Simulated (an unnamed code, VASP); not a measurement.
# Two plane-wave programs on HCl

```
H Cl
1.0
    -1.96441    1.97062    2.62816
     1.96441   -1.97062    2.62816
     1.96441    1.97062   -2.62816
H Cl
1 1
Direct
  0.71040 0.71040 0.00000
  0.95760 0.95760 0.00000
```

Alike in both runs: functional PBEsol; k mesh 8 × 8 × 8; occupations gaussian, width 0.02 eV; no spin polarisation.

The unnamed code relaxed the structure, and its values are those at the end. VASP's run is a single point on that final structure, the one shown.

|  | VASP | unnamed code |
| --- | --- | --- |
| version | VASP 6.6.1 | unnamed code |
| potentials or method | VASP PAW PBE potentials, release 64 (H_h, Cl), cutoff 910 eV | scalar-relativistic, plane waves, PAW |
| valence electrons in the cell | 8 | 8 |

The unnamed code gave:

| Property | Result |
| --- | --- |
| gap on the k mesh at the Fermi level (eV) | 5.06 |
| least direct gap on the mesh (eV) | 5.06 |
| pressure (GPa) | 0.0 |
| rms of the force components (eV/Å) | 0.002 |

Q: Which values does VASP return?

A: gap on the k mesh at the Fermi level (eV): 5.09; least direct gap on the mesh (eV): 5.09; pressure (GPa): -0.2; rms of the force components (eV/Å): 0.065.

VASP's potentials were made for PBE, not for PBEsol. With one functional, cell and mesh, what is left measures potentials, basis and numerics.
